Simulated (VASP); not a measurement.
## SnO: single point with PBE+D3(BJ)

Crystal: SnO.

```xyz
8
Lattice="2.7125 -2.7121 0.0000 2.7125 2.7121 0.0000 0.0000 0.0000 9.5156" Properties=species:S:1:pos:R:3 pbc="T T T"
Sn    0.0000    0.0005    0.0024
Sn    0.0000   -0.0005    4.7602
Sn    2.7125   -0.0004    2.4431
Sn    2.7125    0.0004    7.2009
O     4.0688   -1.3562    3.6017
O     1.3563    1.3562    8.3595
O     1.3563   -1.3562    3.6017
O     4.0688    1.3562    8.3595
```

```json
{
 "Program": "VASP 6.6.1",
 "Task": "single point",
 "Functional": "PBE",
 "Dispersion": "D3(BJ)",
 "Potentials or basis": "VASP PAW PBE potentials, release 64 (Sn_d, O)",
 "Cutoff": "520 eV",
 "k mesh": "10 × 10 × 4",
 "Occupations": "gaussian, width 0.1 eV",
 "Spin": "no spin polarisation"
}
```

| Quantity | Value |
| --- | --- |
| Pressure | 0.3 GPa |
| Largest force | 0.085 eV/Å |
| Band gap on the k mesh | zero (filled and empty bands touch) |
| Dispersion energy per atom | -0.235 eV |

Forces on the atoms (eV/Å):
```
Sn   0.000 -0.002  0.085
Sn   0.000  0.002  0.085
Sn   0.000  0.001 -0.085
Sn   0.000 -0.001 -0.085
O    0.000 -0.001  0.000
O    0.000  0.001  0.000
O    0.000 -0.001  0.000
O    0.000  0.001  0.000
```

Levels at points of the mesh, in eV from the Fermi level:
| k point | band 37 | band 38 | band 39 | band 40 | band 41 | band 42 | band 43 | band 44 |
| --- | --- | --- | --- | --- | --- | --- | --- | --- |
| (0.00, 0.00, 0.00) | -3.12 | -3.06 | -2.14 | -0.07 | 1.66 | 2.10 | 2.76 | 2.76 |
| (0.50, 0.00, 0.00) | -2.73 | -2.73 | -1.73 | -1.73 | 2.64 | 2.64 | 3.23 | 3.23 |
| (0.50, 0.50, 0.00) | -2.47 | -2.47 | -1.92 | -1.92 | -0.06 | -0.06 | 2.28 | 2.28 |
| (0.00, 0.00, 0.50) | -3.12 | -3.12 | -0.61 | -0.61 | 1.63 | 1.63 | 3.36 | 3.36 |
| (0.50, 0.00, 0.50) | -2.19 | -2.19 | -2.19 | -2.19 | 2.92 | 2.92 | 2.92 | 2.92 |
| (0.50, 0.50, 0.50) | -2.39 | -2.39 | -2.39 | -2.39 | 0.85 | 0.85 | 0.85 | 0.85 |

It took 6.3 min on 1 thread of AMD EPYC 9R45 96-Core Processor (Zen 5) (shared host), peak memory 0.53 GiB.

Caveat: semilocal functionals underestimate gaps, and a narrow one can read as zero; spin-orbit coupling is left out, which moves the levels of the heavy elements.
